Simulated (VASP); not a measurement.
Input of a VASP 6.6.1 run:

The input INCAR:

```
SYSTEM = LiPr3N2
ALGO = Normal ; EDIFF = 1E-7
EDIFFG = -0.04 ; ENCUT = 750
GGA = PE ; GGA_COMPAT = .FALSE.
IBRION = 2 ; ISIF = 3
ISMEAR = 0 ; LASPH = .TRUE.
LCHARG = .FALSE. ; LMAXMIX = 6
LREAL = .FALSE. ; LWAVE = .FALSE.
NELM = 200 ; NELMIN = 4
NSW = 90 ; PREC = Accurate
SIGMA = 0.1
```

KPOINTS

```
k-points
0
G
  6 6 6
  0 0 0
```

POSCAR

```
LiPr3N2
1.0
   -2.4541750578      2.4541750578      6.0401231313
    2.4541750578     -2.4541750578      6.0401231313
    2.4541750578      2.4541750578     -6.0401231313
Li Pr N
1 3 2
Direct
    0.0000000000      0.0000000000      0.0000000000
    0.7500000000      0.2500000000      0.5000000000
    0.2500000000      0.7500000000      0.5000000000
    0.5000000000      0.5000000000      0.0000000000
    0.6971124921      0.6971124921      0.0000000000
    0.3028875079      0.3028875079      0.0000000000
```

Potentials or basis: VASP PAW PBE potentials, release 64 (Li_sv, Pr_3, N), 4f in core.

Command:

```console
$ cat potpaw_PBE.64/Li_sv/POTCAR potpaw_PBE.64/Pr_3/POTCAR potpaw_PBE.64/N/POTCAR > POTCAR
$ mpirun -np 1 vasp_std > vasp.out
```

Question: Estimate the relaxed volume.

Answer: 24.31 Å³/atom.

Question: Estimate the relaxed cell.

Answer: a = 6.954 Å, b = 6.954 Å, c = 6.954 Å, α = 138.55°, β = 138.55°, γ = 60.06°.

Question: Estimate the space group after relaxing (to 0.1 Å).

Answer: I4/mmm (No. 139).

Step by step:
```
step  energy change (eV)  largest force (eV/Å)  pressure (GPa)  volume (Å³)
   1              0.0000                0.0597            0.04       145.52
   2             -0.0005                0.0477           -0.04       145.64
   3             -0.0009                0.0153           -0.25       145.95
   4             -0.0011                0.0104           -0.20       145.85
```

Caveat: spin-orbit coupling is left out, which moves the levels of the heavy elements; the 4f electrons are frozen in the core, so they carry no moment and show no levels; the run has no spin polarisation. Spin polarisation is off, so any magnetic state and its effect on volume and gap are missing.

Time and hardware: the PBE cell relaxation behind this (6 atoms in its input) took 11 min (wall time) on one MPI rank of Intel Xeon 6975P-C (Granite Rapids). The host was shared with other jobs.
